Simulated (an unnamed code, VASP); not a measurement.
V: VASP beside the unnamed code

```xyz
4
Lattice="2.6142 0.0000 0.0000 -1.3071 2.2640 0.0000 0.0000 0.0000 9.1589" Properties=species:S:1:pos:R:3 pbc="T T T"
V     1.3071    2.2640    0.0000
V     1.3071    2.2640    4.5795
V     0.0000    1.5093    2.2897
V     1.3071    0.7547    6.8692
```

Alike in both runs: task single point; functional revPBE; k mesh 15 × 15 × 4; occupations fermi-dirac, width 0.1 eV; no spin polarisation.

|  | VASP | unnamed code |
| --- | --- | --- |
| version | VASP 6.6.1 | unnamed code |
| potentials or method | VASP PAW PBE potentials, release 64 (V_sv) | plane waves (420 eV) with PAW, scalar-relativistic |
| plane-wave cutoff (eV) | 520 | 420 |
| valence electrons in the cell | 52 | 52 |

|  | VASP | unnamed code | unnamed code less VASP |
| --- | --- | --- | --- |
| pressure (GPa) | 7.6 | 7.4 | -0.25 |
| traceless stress, the component that is largest in VASP (GPa) | 0.08 | 0.06 | -0.022 |

VASP's potentials were made for PBE, not for revPBE.

Cost of the runs:

|  | VASP | unnamed code |
| --- | --- | --- |
| wall time | not given | 5.7 s |
| run on | 1 core | 2 threads |
| processor | AMD EPYC 9R45 (Zen 5) | Arm Neoverse V1 |
| launch command | `mpirun -np 1 vasp_std > vasp.out` | not recorded |

Each run was timed once on a shared host, so it is rough. A run may also have computed things that aren't shown. The unnamed code was a development build. These times show the scale of the cost.
